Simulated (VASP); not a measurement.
Wanted: the native input for a VASP 6.6.1 run.

```
Task                   : single point
Functional             : PBEsol
Potentials or basis    : VASP PAW PBE potentials, release 64 (W_sv, C)
Cutoff                 : 520 eV
k mesh                 : 23 × 23 × 7
Occupations            : gaussian, width 0.15 eV
Spin                   : no spin polarisation
Dipole correction      : no
Further INCAR settings : ALGO = Normal; EDIFF = 1e-06; NBANDS = 36
```

The structure of WC lies in POSCAR:

```
WC
1.0
   -2.8984136670      0.0000000000      0.0000000000
   -1.4492068335     -2.5100998663      0.0000000000
    0.0000000000      0.0000000000     12.9828357108
W C
3 3
Direct
    0.0000000000      0.0000000000      0.5989285798
    0.0000000000      0.0000000000      0.1633362383
    0.0000000000      0.0000000000      0.3811324090
    0.6666666667      0.6666666667      0.0544381529
    0.6666666667      0.6666666667      0.2722343237
    0.6666666667      0.6666666667      0.4900304944
```

This cell differs from its parent crystal: the distance across one plane changed.

The input as run:

INCAR

```
ALGO = Normal ; EDIFF = 1E-6
ENCUT = 520 ; GGA = PS
ISIF = 2 ; ISMEAR = 0
LASPH = True ; LCHARG = True
LELF = True ; LREAL = False
LVHAR = True ; LWAVE = False
NBANDS = 36 ; NELM = 100
PREC = Accurate ; SIGMA = 0.15
```

KPOINTS

```
k-points
0
Gamma
  23 23 7
```

Potentials or basis: VASP PAW PBE potentials, release 64 (W_sv, C).

Command:

```sh
$ cat potpaw_PBE.64/W_sv/POTCAR potpaw_PBE.64/C/POTCAR > POTCAR
$ mpirun -np 1 vasp_std > vasp.out
```

Results of the run:

The pressure is -7.4 GPa and the largest force is 5.826 eV/Å. The band gap on the k mesh is zero (bands 27 and 28 overlap by 0.70 eV).

Caveat: the cell differs from its parent crystal (the distance across one plane changed); the stress differs along the axes, from -11 to -5 GPa; the PAW data sets were made with another functional, which shifts forces and pressure a little; spin-orbit coupling is left out, which moves the levels of the heavy elements.

It took 44 min on 1 thread of Intel Xeon 8259CL (shared host), peak memory 0.93 GiB.
